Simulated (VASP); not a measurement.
# Tl2Si3 (R-3m) in VASP: notebook, part 2 of 2

VASP 6.6.1.

## 4. Single point, PBE

This run uses another cell than the first one, of 23.81 Å³/atom.

INCAR

```
SYSTEM = Tl2Si3
  PREC = Accurate
  ENCUT = 520
  EDIFF = 1E-6
  ISMEAR = 0
  SIGMA = 0.1
  LREAL = .False.
  LASPH = .True.
  NELM = 80
  ALGO = Normal
  ISIF = 2
  LWAVE = .False.
  LCHARG = .False.
  GGA = PE
  NBANDS = 27
```

KPOINTS

```
regular mesh
0
Gamma
  12 12 12
  0 0 0
```

POSCAR

```
Tl2Si3
1.0
    1.8903462604      1.0913919223      9.6183621982
   -1.8903462604      1.0913919223      9.6183621982
    0.0000000000     -2.1827838446      9.6183621982
Tl Si
2 3
Direct
    0.4046603694      0.4046603694      0.4046603694
    0.5953396306      0.5953396306      0.5953396306
    0.0000000000      0.0000000000      0.0000000000
    0.1816719850      0.1816719850      0.1816719850
    0.8183280150      0.8183280150      0.8183280150
```

Potentials or basis: VASP PAW PBE potentials, release 64 (Tl_d, Si).

Started as:

```bash
$ cat potpaw_PBE.64/Tl_d/POTCAR potpaw_PBE.64/Si/POTCAR > POTCAR
$ mpirun -np 1 vasp_std > vasp.out
```

OUTCAR:

```text
SYSTEM = Tl2Si3
   PREC = Accurate
   ENCUT = 520
   EDIFF = 1E-6
   ISMEAR = 0
   LREAL = .False.
   LASPH = .True.
   NELM = 80
   ISIF = 2
   GGA = PE

 ion  position               nearest neighbor table
   1  0.405  0.405  0.405-   3 3.00   3 3.00   3 3.00   5 3.18   5 3.18   5 3.18
   2  0.595  0.595  0.595-   3 3.00   3 3.00   3 3.00   4 3.18   4 3.18   4 3.18
   3  0.000  0.000  0.000-   2 3.00   1 3.00   2 3.00   2 3.00   1 3.00   1 3.00
   4  0.182  0.182  0.182-   5 2.35   5 2.35   5 2.35   2 3.18   2 3.18   2 3.18
   5  0.818  0.818  0.818-   4 2.35   4 2.35   4 2.35   1 3.18   1 3.18   1 3.18

  LATTYP: Found a trigonal (rhomboedric) cell.
 ALAT       =     9.8629324589
 COS(alpha) =     0.9265315965

  Lattice vectors:

 A1 = (   1.8903462604,   1.0913919223,   9.6183621982)
 A2 = (  -1.8903462604,   1.0913919223,   9.6183621982)
 A3 = (   0.0000000000,  -2.1827838446,   9.6183621982)

Analysis of symmetry for initial positions (statically):
=====================================================================
 Subroutine PRICEL returns:
 Original cell was already a primitive cell.

[... 179 lines left out ...]
 cond. band min:       6.0546210007   @ k =  -0.4167   0.1667   0.0833
 fundamental gap:      0.0034738521
 Fermi energy:         6.0513998682

 k-point     1 :       0.0000    0.0000    0.0000
  band No.  band energies     occupation
      1      -5.5335      2.00000
      2      -5.2802      2.00000
      3      -5.2784      2.00000
      4      -5.2784      2.00000
      5      -5.2702      2.00000
      6      -5.2702      2.00000
[... 709 lines left out ...]
     26      11.5998      0.00000
     27      12.0104      0.00000

 [... further k-points ...]

------------------------ aborting loop because EDIFF is reached ----------------------------------------

  FORCE on cell =-STRESS in cart. coord.  units (eV):
  Direction    XX          YY          ZZ          XY          YZ          ZX
  --------------------------------------------------------------------------------------
  -------------------------------------------------------------------------------------
  Total       -0.0509627     -0.0509627     -0.0554660      0.0000000      0.0000000      0.0000000
  in kB       -0.6857858     -0.6857858     -0.7463846      0.0000000      0.0000000      0.0000000
  external PRESSURE =      -0.7059854 kB  Pullay stress =       0.0000000 kB

 VOLUME and BASIS-vectors are now :
 -----------------------------------------------------------------------------
  energy-cutoff  :      520.00
  volume of cell :      119.06
      direct lattice vectors                 reciprocal lattice vectors
     1.890346260  1.091391922  9.618362198     0.264501806  0.152710189  0.034655935
    -1.890346260  1.091391922  9.618362198    -0.264501806  0.152710189  0.034655935
     0.000000000 -2.182783845  9.618362198     0.000000000 -0.305420378  0.034655935

 POSITION                                       TOTAL-FORCE (eV/Angst)
 -----------------------------------------------------------------------------------
      0.00000      0.00000     11.67651        -0.000000      0.000000      0.000675
      0.00000      0.00000     17.17858        -0.000000      0.000000     -0.000675
      0.00000      0.00000      0.00000         0.000000      0.000000     -0.000000
      0.00000      0.00000      5.24216        -0.000000      0.000000     -0.015371
      0.00000      0.00000     23.61293        -0.000000     -0.000000      0.015371
 -----------------------------------------------------------------------------------
    total drift:                               -0.000000     -0.000000      0.000000

  FREE ENERGIE OF THE ION-ELECTRON SYSTEM (eV)
  ---------------------------------------------------
  free  energy   TOTEN  =       -18.5053009721 eV

  energy  without entropy=      -18.4902712463  energy(sigma->0) =      -18.49778611
```

OSZICAR:

```text
N       E                     dE             d eps       ncg     rms          rms(c)
DAV:   1     0.159341945519E+03    0.15934E+03   -0.18045E+04 10222   0.123E+03
DAV:   2    -0.135834563484E+02   -0.17293E+03   -0.16915E+03 11639   0.250E+02
DAV:   3    -0.189999997207E+02   -0.54165E+01   -0.53484E+01 12357   0.367E+01
DAV:   4    -0.190549107005E+02   -0.54911E-01   -0.54809E-01 11887   0.398E+00
DAV:   5    -0.190556341275E+02   -0.72343E-03   -0.72339E-03 11843   0.484E-01    0.633E+00
DAV:   6    -0.185568421969E+02    0.49879E+00   -0.13918E+00 11727   0.614E+00    0.425E+00
DAV:   7    -0.185067644378E+02    0.50078E-01   -0.50911E-01 11355   0.309E+00    0.218E+00
DAV:   8    -0.185075223675E+02   -0.75793E-03   -0.54602E-02 12365   0.947E-01    0.436E-01
DAV:   9    -0.185052638772E+02    0.22585E-02   -0.92631E-03 11215   0.544E-01    0.118E-01
DAV:  10    -0.185052887700E+02   -0.24893E-04   -0.14522E-03 12278   0.139E-01    0.590E-02
DAV:  11    -0.185052947075E+02   -0.59375E-05   -0.10135E-04 11536   0.541E-02    0.283E-02
DAV:  12    -0.185053021019E+02   -0.73945E-05   -0.23103E-05 11546   0.276E-02    0.905E-03
DAV:  13    -0.185053008167E+02    0.12853E-05   -0.59376E-06  9600   0.125E-02    0.251E-03
DAV:  14    -0.185053009721E+02   -0.15542E-06   -0.10187E-06  6303   0.416E-03
   1 F= -.18505301E+02 E0= -.18497786E+02  d E =-.150297E-01
```

Run time: 75 min. Hardware: 1 thread of Intel Xeon 8259CL, shared host; peak memory 1.3 GiB.

What came out:

- Free energy: -18.5053 eV
- Pressure: -0.1 GPa
- Largest force: 0.015 eV/Å
- Band gap on the k mesh: zero (bands 19 and 20 overlap by 3.63 eV)

Forces in eV/Å, atoms in the order of the input:
```
Tl   0.000  0.000  0.001
Tl   0.000  0.000 -0.001
Si   0.000  0.000  0.000
Si   0.000  0.000 -0.015
Si   0.000  0.000  0.015
```

Caveat: spin-orbit coupling is left out, which moves the levels of the heavy elements.

## 5. Overview

```csv
cell,k mesh,gap on the mesh (eV),pressure (GPa),largest force (eV/Å)
"a = 8.914 Å, angles 24.2°, 5 atoms, atomic positions A",6 × 6 × 6,none,8.4,2.64
"a = 9.774 Å, angles 22.4°, 5 atoms, atomic positions B",6 × 6 × 6,none,-0.1,0.02
"a = 9.863 Å, angles 22.1°, 5 atoms, atomic positions C",12 × 12 × 12,none,-0.1,0.02
```

Alike in all rows: task single point; level PBE; potentials or basis VASP PAW PBE potentials, release 64 (Tl_d, Si); no spin polarisation; cutoff (eV) 520; smearing gaussian 0.1 eV.

Caveats: spin-orbit coupling is left out, which moves the levels of the heavy elements; the cell stands under pressure (at least some runs); forces of over 1 eV/Å act on the atoms, so gaps and moduli don't describe the material at rest (at least some runs).

Total energies depend on the potentials used, so only differences within one code and one set of settings carry meaning.

The gap in the log of VASP goes by the Fermi energy; the results here count the filled bands.